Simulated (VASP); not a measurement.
# B2Pt (P6_3mc) in VASP: single point with PBE+D3(BJ)

Aim: the single point of B2Pt with PBE+D3(BJ).

Everything below comes from runs of VASP 6.6.1. Logs are shortened: lines on timing, memory, paths and dates and some standing lists are left out, and cuts for length are marked.

## 1. The cell of the first run

The structure is hexagonal, space group P6_3mc (No. 186). The conventional cell has a = 3.029 Å, b = 3.029 Å, c = 7.215 Å, α = 90.00°, β = 90.00°, γ = 120.00°. B (site symmetry 3m) has 3 B at 1.79 Å and 4 Pt at 2.11 to 2.30 Å within 2.4 Å. Within 2.6 Å of B (site symmetry 3m) lie 3 B at 1.79 Å and 6 Pt at 2.45 to 2.58 Å. Pt (site symmetry 3m) has 10 B at 2.11 to 2.58 Å within 2.8 Å.

## 2. Single point, PBE+D3(BJ)

File INCAR:

```
PREC = Accurate
ENCUT = 500
EDIFF = 1E-6
ISMEAR = 0
SIGMA = 0.1
LREAL = False
LASPH = True
NELM = 120
ALGO = Normal
ISIF = 2
LWAVE = False
LCHARG = False
GGA = PE
IVDW = 12
NBANDS = 25
GGA_COMPAT = False
```

File KPOINTS:

```
regular mesh
0
Gamma
  12 12 6
```

File POSCAR:

```
B2Pt
1.0
    3.0292881564      0.0000000000      0.0000000000
   -1.5146440782      2.6234404988      0.0000000000
    0.0000000000      0.0000000000      7.2154297856
B Pt
4 2
Direct
    0.3333333333      0.6666666667      0.8906377901
    0.0000000000      0.0000000000      0.3353067518
    0.0000000000      0.0000000000      0.8353067518
    0.6666666667      0.3333333333      0.3906377901
    0.6666666667      0.3333333333      0.0975685281
    0.3333333333      0.6666666667      0.5975685281
```

Potentials or basis: VASP PAW PBE potentials, release 64 (B, Pt).

Run with:

```
$ cat potpaw_PBE.64/B/POTCAR potpaw_PBE.64/Pt/POTCAR > POTCAR
$ mpirun -np 1 vasp_std > vasp.out
```

OUTCAR:

```text
PREC = Accurate
   ENCUT = 500
   EDIFF = 1E-6
   ISMEAR = 0
   LREAL = False
   LASPH = True
   NELM = 120
   ISIF = 2
   GGA = PE
   IVDW = 12
 IVDW          = 12

 ion  position               nearest neighbor table
   1  0.333  0.667  0.891-   3 1.79   3 1.79   3 1.79   6 2.11   5 2.30   5 2.30   5 2.30
   2  0.000  0.000  0.335-   4 1.79   4 1.79   4 1.79   5 2.45   5 2.45   5 2.45   6 2.58   6 2.58
                             6 2.58
   3  0.000  0.000  0.835-   1 1.79   1 1.79   1 1.79   6 2.45   6 2.45   6 2.45   5 2.58   5 2.58
                             5 2.58
   4  0.667  0.333  0.391-   2 1.79   2 1.79   2 1.79   5 2.11   6 2.30   6 2.30   6 2.30
   5  0.667  0.333  0.098-   4 2.11   1 2.30   1 2.30   1 2.30   2 2.45   2 2.45   2 2.45   3 2.58
                             3 2.58   3 2.58
   6  0.333  0.667  0.598-   1 2.11   4 2.30   4 2.30   4 2.30   3 2.45   3 2.45   3 2.45   2 2.58
                             2 2.58   2 2.58

  LATTYP: Found a hexagonal cell.
 ALAT       =     3.0292881564
 C/A-ratio  =     2.3818895440

  Lattice vectors:

 A1 = (   3.0292881564,   0.0000000000,   0.0000000000)
 A2 = (  -1.5146440782,   2.6234404988,   0.0000000000)
 A3 = (   0.0000000000,   0.0000000000,   7.2154297856)

Analysis of symmetry for initial positions (statically):
=====================================================================
 Subroutine PRICEL returns:
 Original cell was already a primitive cell.

 Routine SETGRP: Setting up the symmetry group for a
 hexagonal supercell.

 Subroutine GETGRP returns: Found 12 space group operations
 (whereof  6 operations were pure point group operations)
 out of a pool of 24 trial point group operations.

The static configuration has the point symmetry C_3v.
 The point group associated with its full space group is C_6v.

Analysis of symmetry for dynamics (positions and initial velocities):
=====================================================================
 Subroutine PRICEL returns:
 Original cell was already a primitive cell.

 Routine SETGRP: Setting up the symmetry group for a
 hexagonal supercell.

 Subroutine GETGRP returns: Found 12 space group operations
 (whereof  6 operations were pure point group operations)
 out of a pool of 24 trial point group operations.

The dynamic configuration has the point symmetry C_3v.
 The point group associated with its full space group is C_6v.

 Subroutine INISYM returns: Found 12 space group operations
 (whereof  6 operations are pure point group operations),
 and found     1 'primitive' translations

----------------------------------------------------------------------------------------

                                     Primitive cell

  volume of cell :      57.3422

  direct lattice vectors                    reciprocal lattice vectors
     3.029288156  0.000000000  0.000000000     0.330110557  0.190589419  0.000000000
    -1.514644078  2.623440499  0.000000000     0.000000000  0.381178838  0.000000000
     0.000000000  0.000000000  7.215429786     0.000000000  0.000000000  0.138591883

  length of vectors
     3.029288156  3.029288156  7.215429786     0.381178838  0.381178838  0.138591883

  position of ions in fractional coordinates (direct lattice)
     0.333333333  0.666666667  0.890637790
     0.000000000  0.000000000  0.335306752
     0.000000000  0.000000000  0.835306752
     0.666666667  0.333333333  0.390637790
     0.666666667  0.333333333  0.097568528
     0.333333333  0.666666667  0.597568528

  ion indices of the primitive-cell ions
   primitive index   ion index
                 1           1
                 2           2
                 3           3
                 4           4
                 5           5
                 6           6

----------------------------------------------------------------------------------------

 KPOINTS: regular mesh

Automatic generation of k-mesh.
 Grid dimensions read from file:
 generate k-points for:   12   12    6

 Generating k-lattice:

  Cartesian coordinates                     Fractional coordinates (reciprocal lattice)
     0.027509213  0.015882452  0.000000000     0.083333333 -0.000000000  0.000000000
     0.000000000  0.031764903  0.000000000     0.000000000  0.083333333  0.000000000
     0.000000000  0.000000000  0.023098647     0.000000000  0.000000000  0.166666667

  Length of vectors
     0.031764903  0.031764903  0.023098647

  Shift w.r.t. Gamma in fractional coordinates (k-lattice)
     0.000000000  0.000000000  0.000000000

 Subroutine IBZKPT returns following result:
 ===========================================

 Found     76 irreducible k-points:

 Following reciprocal coordinates:
            Coordinates               Weight
  0.000000  0.000000  0.000000      1.000000
  0.083333  0.000000  0.000000      6.000000
  0.166667  0.000000  0.000000      6.000000
  0.250000  0.000000  0.000000      6.000000
  0.333333  0.000000  0.000000      6.000000
  0.416667 -0.000000  0.000000      6.000000
[... 16 lines left out ...]
  0.250000  0.000000  0.166667     12.000000
  0.333333  0.000000  0.166667     12.000000
 [... further k-points ...]
   k-points           NKPTS =     76   k-points in BZ     NKDIM =     76   number of bands    NBANDS=     25
   number of dos      NEDOS =    301   number of ions     NIONS =      6
   total plane-waves  NPLWV =  31104
   dimension x,y,z NGX =    24 NGY =   24 NGZ =   54
   dimension x,y,z NGXF=    48 NGYF=   48 NGZF=  108
   ions per type =               4   2
   NGX,Y,Z   is equivalent  to a cutoff of  13.17, 13.17, 12.44 a.u.
   NGXF,Y,Z  is equivalent  to a cutoff of  26.34, 26.34, 24.88 a.u.
 SYSTEM =  unknown system
   PREC   = accura    normal or accurate (medium, high low for compatibility)
   ISTART =      0    job   : 0-new  1-cont  2-samecut
   ICHARG =      2    charge: 1-file 2-atom 10-const
   ISPIN  =      1    spin polarized calculation?
   LNONCOLLINEAR =      F non collinear calculations
   LSORBIT =      F    spin-orbit coupling
   LASPH  =      T    aspherical Exc in radial PAW
   ENCUT  =  500.0 eV  36.75 Ry    6.06 a.u.   5.52  5.52 13.16*2*pi/ulx,y,z
   NELM   =    120;   NELMIN=  2; NELMDL= -5     # of ELM steps
   EDIFF  = 0.1E-05   stopping-criterion for ELM
   LREAL  =      F    real-space projection
   EDIFFG = 0.1E-04   stopping-criterion for IOM
   NSW    =      0    number of steps for IOM
   IBRION =     -1    ionic relax: 0-MD 1-quasi-New 2-CG
   NFREE  =      0    steps in history (QN), initial steepest desc. (CG)
   ISIF   =      2    stress and relaxation
   ISYM   =      2    0-nonsym 1-usesym 2-fastsym
   POTIM  = 0.5000    time-step for ionic-motion
   TEBEG  =    0.0;   TEEND  =   0.0 temperature during run
   PSTRESS=    0.0 pullay stress
   NELECT =      32.0000    total number of electrons
   NUPDOWN=      -1.0000    fix difference up-down
   EMIN   =  10.00;   EMAX   =-10.00  energy-range for DOS
   EFERMI =   0.00;   METHOD = LEGACY
   ISMEAR =     0;   SIGMA  =   0.10  broadening in eV -4-tet -1-fermi 0-gaus
   EFERMI_NEDOS =   21; number of points for ismear=-14 and -15
   IALGO  =     38    algorithm
   IMIX   =      4    mixing-type and parameters
     AMIX     =   0.40;   BMIX     =  1.00
     AMIX_MAG =   1.60;   BMIX_MAG =  1.00
  volume/ion in A,a.u.               =       9.56        64.49
  Fermi-wavevector in a.u.,A,eV,Ry     =   1.347825  2.547020 24.716780  1.816632
  Thomas-Fermi vector in A             =   2.475544
   LORBIT       =      0    0 simple, 1 ext, 2 COOP (PROOUT), +10 PAW based schemes
   GGA     = PE    functional components
   LHFCALC =     F    Hartree Fock is set to
   AEXX    =    0.0000 exact exchange contribution
   IVDW    =    12    specifies the selected vdW correction
   LEPSILON=     F    determine dielectric tensor
   LRPA    =     F    only Hartree local field effects (RPA)
 non-spin polarized calculation
 Gauss-broadening in eV      SIGMA  =   0.10
  energy-cutoff  :      500.00
  volume of cell :       57.34
 maximum number of plane-waves:      1485
 NGX is ok and might be reduce to    24

 number of electron      32.0000001 magnetization

 Free energy of the ion-electron system (eV)
  ---------------------------------------------------
  ext. energy  EPLUGINS =         0.00000000
  ---------------------------------------------------
  free energy    TOTEN  =       -37.23762084 eV

  energy without entropy =      -37.22709482  energy(sigma->0) =      -37.23235783

 E-fermi :   9.8409     XC(G=0): -12.8427

 val. band max:        9.8113848487   @ k =   0.2500   0.2500   0.3333
 cond. band min:       9.8515512176   @ k =   0.2500   0.2500   0.1667
 fundamental gap:      0.0401663689
 Fermi energy:         9.8409298681

 k-point     1 :       0.0000    0.0000    0.0000
  band No.  band energies     occupation
      1      -4.5304      2.00000
      2      -2.5938      2.00000
      3       0.0179      2.00000
      4       2.8404      2.00000
      5       4.8699      2.00000
      6       4.9005      2.00000
[... 17 lines left out ...]
     24      16.9417      0.00000
     25      17.8651      0.00000

 k-point     2 :       0.0833    0.0000    0.0000
  band No.  band energies     occupation
      1      -4.3950      2.00000
      2      -2.5147      2.00000
      3       0.2041      2.00000
      4       2.9514      2.00000
      5       4.5342      2.00000
      6       4.8305      2.00000
[... 17 lines left out ...]
     24      17.2307      0.00000
     25      18.2232      0.00000

 k-point     3 :       0.1667    0.0000    0.0000
  band No.  band energies     occupation
      1      -3.9959      2.00000
      2      -2.2813      2.00000
      3       0.7391      2.00000
      4       3.2072      2.00000
      5       3.8127      2.00000
      6       4.4997      2.00000
[... 17 lines left out ...]
     24      18.3758      0.00000
     25      18.4652      0.00000

 k-point     4 :       0.2500    0.0000    0.0000
  band No.  band energies     occupation
      1      -3.3540      2.00000
      2      -1.9033      2.00000
      3       1.4996      2.00000
      4       2.8866      2.00000
      5       3.5518      2.00000
      6       3.7627      2.00000
[... 17 lines left out ...]
     24      18.7853      0.00000
     25      20.0260      0.00000

 k-point     5 :       0.3333    0.0000    0.0000
  band No.  band energies     occupation
      1      -2.5027      2.00000
      2      -1.3981      2.00000
      3       1.7686      2.00000
      4       2.1404      2.00000
      5       3.2005      2.00000
      6       3.6624      2.00000
[... 17 lines left out ...]
     24      19.0205      0.00000
     25      19.6520      0.00000

 k-point     6 :       0.4167   -0.0000    0.0000
  band No.  band energies     occupation
      1      -1.5017      2.00000
      2      -0.8062      2.00000
      3       1.0193      2.00000
      4       1.1658      2.00000
      5       3.4812      2.00000
      6       3.6199      2.00000
[... 17 lines left out ...]
     24      18.4964      0.00000
     25      18.4983      0.00000
[... 393 lines left out ...]
 k-point    21 :       0.0833    0.0000    0.1667
  band No.  band energies     occupation
      1      -4.3138      2.00000
      2      -2.7434      2.00000
      3       0.5023      2.00000
      4       2.8300      2.00000
      5       4.5694      2.00000
      6       4.8753      2.00000
[... 17 lines left out ...]
     24      17.2919      0.00000
     25      18.2633      0.00000

 k-point    22 :       0.1667    0.0000    0.1667
  band No.  band energies     occupation
      1      -3.9188      2.00000
      2      -2.4753      2.00000
      3       0.9919      2.00000
      4       3.0673      2.00000
      5       3.8933      2.00000
      6       4.5345      2.00000
[... 17 lines left out ...]
     24      18.3847      0.00000
     25      18.4938      0.00000

 k-point    23 :       0.2500    0.0000    0.1667
  band No.  band energies     occupation
      1      -3.2849      2.00000
      2      -2.0522      2.00000
      3       1.6806      2.00000
      4       2.8682      2.00000
      5       3.5517      2.00000
      6       3.7496      2.00000
[... 17 lines left out ...]
     24      18.8719      0.00000
     25      19.9363      0.00000

 k-point    24 :       0.3333    0.0000    0.1667
  band No.  band energies     occupation
      1      -2.4474      2.00000
      2      -1.5027      2.00000
      3       1.8178      2.00000
      4       2.2730      2.00000
      5       3.0903      2.00000
      6       3.6075      2.00000
[... 17 lines left out ...]
     24      19.2219      0.00000
     25      19.5623      0.00000

 [... further k-points ...]

------------------------ aborting loop because EDIFF is reached ----------------------------------------

 Edisp (eV)   -2.42660

 E8    (eV) :    -0.9875

  FORCE on cell =-STRESS in cart. coord.  units (eV):
  Direction    XX          YY          ZZ          XY          YZ          ZX
  --------------------------------------------------------------------------------------
  -------------------------------------------------------------------------------------
  Total      -0.03475    -0.03475    -0.01380     0.00000    -0.00000     0.00000
  in kB      -0.97083    -0.97083    -0.38570     0.00000    -0.00000     0.00000
  external pressure =       -0.78 kB  Pullay stress =        0.00 kB

 VOLUME and BASIS-vectors are now :
 -----------------------------------------------------------------------------
  energy-cutoff  :      500.00
  volume of cell :       57.34
      direct lattice vectors                 reciprocal lattice vectors
     3.029288156  0.000000000  0.000000000     0.330110557  0.190589419  0.000000000
    -1.514644078  2.623440499  0.000000000     0.000000000  0.381178838  0.000000000
     0.000000000  0.000000000  7.215429786     0.000000000  0.000000000  0.138591883

 POSITION                                       TOTAL-FORCE (eV/Angst)
 -----------------------------------------------------------------------------------
     -0.00000      1.74896      6.42633         0.000000      0.000000      0.013056
      0.00000      0.00000      2.41938        -0.000000      0.000000      0.001979
      0.00000      0.00000      6.02710        -0.000000      0.000000      0.001979
      1.51464      0.87448      2.81862        -0.000000     -0.000000      0.013056
      1.51464      0.87448      0.70400        -0.000000      0.000000     -0.015035
     -0.00000      1.74896      4.31171         0.000000      0.000000     -0.015035
 -----------------------------------------------------------------------------------
    total drift:                               -0.000000     -0.000000      0.000768

  FREE ENERGIE OF THE ION-ELECTRON SYSTEM (eV)
  ---------------------------------------------------
  free  energy   TOTEN  =       -39.6642215733 eV

  energy  without entropy=      -39.6536955568  energy(sigma->0) =      -39.65895857
```

Wall time 2.5 min (1 thread of Intel Xeon (Emerald Rapids), shared host); peak memory 0.25 GiB.

What came out:

```yaml
Free_energy: -39.6642 eV
Pressure: -0.1 GPa
Largest_force: 0.015 eV/Å
Band_gap_on_the_k_mesh: zero (bands 16 and 17 overlap by 0.94 eV)
Dispersion_energy_per_atom: -0.404 eV
```

Forces on the atoms (eV/Å):
```
B    0.000  0.000  0.013
B    0.000  0.000  0.002
B    0.000  0.000  0.002
B    0.000  0.000  0.013
Pt   0.000  0.000 -0.015
Pt   0.000  0.000 -0.015
```

Caveat: spin-orbit coupling is left out, which moves the levels of the heavy elements.

The gap in the log of VASP goes by the Fermi energy; the results here count the filled bands.